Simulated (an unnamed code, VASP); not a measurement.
# Two plane-wave programs on PtC3

The input INCAR:

```
SYSTEM = PtC3
PREC = Accurate
ENCUT = 600
EDIFF = 1E-6
ISMEAR = 0
SIGMA = 0.1
LREAL = .FALSE.
LASPH = .TRUE.
NELM = 80
ALGO = Normal
ISIF = 3
LWAVE = .FALSE.
LCHARG = .FALSE.
GGA = PE
IBRION = 2
NSW = 100
EDIFFG = -0.01
```

File KPOINTS:

```
Automatic mesh
0
G
  12 12 6
  0 0 0
```

The input POSCAR:

```
PtC3
1.0
    4.2779939994      0.0000000000      0.0000000000
   -2.1389969997      3.7048514807      0.0000000000
    0.0000000000      0.0000000000      8.5718976551
Pt C
2 6
Direct
    0.3333333333      0.6666666667      0.2500000000
    0.6666666667      0.3333333333      0.7500000000
    0.7802586467      0.5605172933      0.2500000000
    0.2197413533      0.7802586467      0.7500000000
    0.4394827067      0.2197413533      0.2500000000
    0.2197413533      0.4394827067      0.7500000000
    0.7802586467      0.2197413533      0.2500000000
    0.5605172933      0.7802586467      0.7500000000
```

Input for the unnamed code:

```yaml
crystal:
  lattice:
    - [4.2779939994, 0.0, 0.0]
    - [-2.1389969997, 3.7048514807, 0.0]
    - [0.0, 0.0, 8.5718976551]
  atoms:
    - { symbol: Pt, position: [0.3333333333, 0.6666666667, 0.25] }
    - { symbol: Pt, position: [0.6666666667, 0.3333333333, 0.75] }
    - { symbol: C, position: [0.7802586467, 0.5605172933, 0.25] }
    - { symbol: C, position: [0.2197413533, 0.7802586467, 0.75] }
    - { symbol: C, position: [0.4394827067, 0.2197413533, 0.25] }
    - { symbol: C, position: [0.2197413533, 0.4394827067, 0.75] }
    - { symbol: C, position: [0.7802586467, 0.2197413533, 0.25] }
    - { symbol: C, position: [0.5605172933, 0.7802586467, 0.75] }
basis:
  ecutwfc: 420
kpoints:
  mp_grid: { grid: [12, 12, 6] }
hamiltonian:
  xc: pbe
scf:
  occupations: { method: gaussian, width: 0.1 }
output:
  forces: true
  stress: true
  eigenvalues: true
  write_density: true
  write_potential: true
  elf: true
  volumetric_format: npy
relax:
  adjacent_minimum: "off"
  f_tol: 0.01
  max_steps: 80
  cell: { stress_tol: 0.05 }
```

Alike in both runs: task relaxation of cell and atoms; functional PBE; k mesh 12 × 12 × 6; occupations gaussian, width 0.1 eV; no spin polarisation.

|  | VASP | unnamed code |
| --- | --- | --- |
| version | VASP 6.6.1 | unnamed code |
| potentials or method | VASP PAW PBE potentials, release 64 (Pt, C) | scalar-relativistic, plane waves, PAW |
| plane-wave cutoff (eV) | 600 | 420 |
| valence electrons in the cell | 44 | 60 |

|  | VASP | unnamed code | unnamed code less VASP |
| --- | --- | --- | --- |
| gap on the k mesh at the Fermi level, each at its own relaxed structure (eV) | none | none | - |
| relaxed volume (Å³/atom) | 17.75 | 18.55 | +0.804 |
| relaxed length of the cell vector where the two differ most in proportion (Å) | 8.973 | 9.374 | +0.4010 |

A gap of «none» marks a metal or a gap that the smearing closes. VASP's potentials hold 44 valence electrons a cell and the unnamed code's 60, so a difference there can come from the potentials and not from the codes.

Neither program's run includes spin-orbit coupling.

Cost of the runs:

- unnamed code: 6.5 min of wall time on 1 thread of an Arm Neoverse V1, started by `dft run input.yaml --threads 1 --pin off --max-ram 2560MiB --backend cpu --events-out ev --progress --plain --runs-dir out`.

Each run was timed once on a host shared with other jobs, which can slow it. The unnamed code's time covers its whole relaxation, of 14 steps. The unnamed code was a development build. These times show the scale of the cost.
